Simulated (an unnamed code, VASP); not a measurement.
One calculation of Mg12As7S, two programs

```
Mg S As
1.0
     0.00000    6.10000    6.10000
     6.10000    0.00000    6.10000
     6.10000    6.10000    0.00000
Mg S As
12 1 7
Direct
  0.50191 0.99884 0.99884
  0.99818 0.50085 0.50085
  0.25116 0.74809 0.25116
  0.74915 0.25182 0.74915
  0.99884 0.50191 0.99884
  0.50085 0.99818 0.50085
  0.25116 0.25116 0.74809
  0.74915 0.74915 0.25182
  0.74809 0.25116 0.25116
  0.25182 0.74915 0.74915
  0.99884 0.99884 0.50191
  0.50085 0.50085 0.99818
  0.12500 0.12500 0.12500
  0.62500 0.62500 0.62500
  0.62500 0.12500 0.12500
  0.12500 0.62500 0.62500
  0.12500 0.12500 0.62500
  0.62500 0.62500 0.12500
  0.12500 0.62500 0.12500
  0.62500 0.12500 0.62500
```

Alike in both runs: functional PBE; k mesh 3 × 3 × 3; occupations fermi-dirac, width 0.01 eV; collinear spin.

The unnamed code relaxed the structure, and its values are those at the end. VASP's run is a single point on that final structure, the one shown.

|  | VASP | unnamed code |
| --- | --- | --- |
| version | VASP 6.6.1 | unnamed code |
| potentials or method | VASP PAW PBE potentials, release 64 (Mg, S, As) | plane-wave PAW, scalar-relativistic |
| plane-wave cutoff (eV) | 520 | 420 |
| valence electrons in the cell | 65 | 231 |

VASP gave:

```
pressure (GPa)                     : 2.8
rms of the force components (eV/Å) : 0.011
net moment per atom (μB)           : 0.00
```

**Question.** Estimate the unnamed code's values.

**Answer.** Pressure (GPa): 2.9; rms of the force components (eV/Å): 0.010; net moment per atom (μB): 0.00.

With one functional, cell and mesh, what is left measures potentials, basis and numerics. VASP's potentials hold 65 valence electrons a cell and the unnamed code's 231, so a difference there can come from the potentials and not from the codes. The unnamed code's warnings: seeded moment not kept, stress scf threshold loose.

How long it took:

- unnamed code: 114 s of wall time on 1 thread (processor not recorded), started by `dft run input.yaml --threads 1 --pin off --max-ram 3072MiB --backend cpu --events-out ev --progress --plain --runs-dir out`.

Each time is that of a single run on a shared host, so it is rough. The unnamed code's time covers its whole relaxation, of 2 steps. The unnamed code was a development build.
